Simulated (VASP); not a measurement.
Write the native input for VASP 6.6.1 that does the following.

```yaml
Task: single point
Functional: PBEsol
Potentials_or_basis: VASP PAW PBE potentials, release 64 (Au, C)
Cutoff: 520 eV
k_mesh: 9 × 9 × 1
Occupations: gaussian, width 0.1 eV
Spin: no spin polarisation
Dipole_correction: yes
Further_INCAR_settings: ALGO = Normal; EDIFF = 1e-06; NBANDS = 26
```

The structure of Au3C lies in POSCAR:

```
Au3C
1.0
    2.8877312819      0.0000000000      0.0000000000
    0.0000000000      2.8877312819      0.0000000000
    0.0000000000      0.0000000000     19.5329374166
Au C
3 1
Direct
    0.5000000000      0.5000000000      0.2047823077
    0.0000000000      0.0000000000      0.3080165616
    0.3426112936      0.5000000000      0.4432629567
    0.8333333333      1.0000000000      0.4135185207
```

These files were run (other wordings do the same):

INCAR

```
SYSTEM = Au3C
ALGO = Normal ; DIPOL = 0.5 0.5 0.342
EDIFF = 1E-6 ; ENCUT = 520
GGA = PS ; IDIPOL = 3
ISIF = 2 ; ISMEAR = 0
LASPH = .TRUE. ; LCHARG = .FALSE.
LDIPOL = .TRUE. ; LREAL = .FALSE.
LWAVE = .FALSE. ; NBANDS = 26
NELM = 80 ; PREC = Accurate
SIGMA = 0.1
```

KPOINTS

```
k-points
0
G
  9 9 1
  0 0 0
```

Potentials or basis: VASP PAW PBE potentials, release 64 (Au, C).

Command:

```sh
$ cat potpaw_PBE.64/Au/POTCAR potpaw_PBE.64/C/POTCAR > POTCAR
$ mpirun -np 1 vasp_std > vasp.out
```

It gave:

```json
{
 "Largest force": "0.331 eV/Å",
 "Band gap on the k mesh": "zero (an odd number of electrons rules out a gap without spin polarisation)"
}
```

Caveat: the PAW data sets were made with another functional, which shifts forces and pressure a little; spin-orbit coupling is left out, which moves the levels of the heavy elements.

Wall time 2.8 min on 1 thread of AMD EPYC 7R13 Processor (Zen 3), with other jobs on the host, peak memory 0.29 GiB.
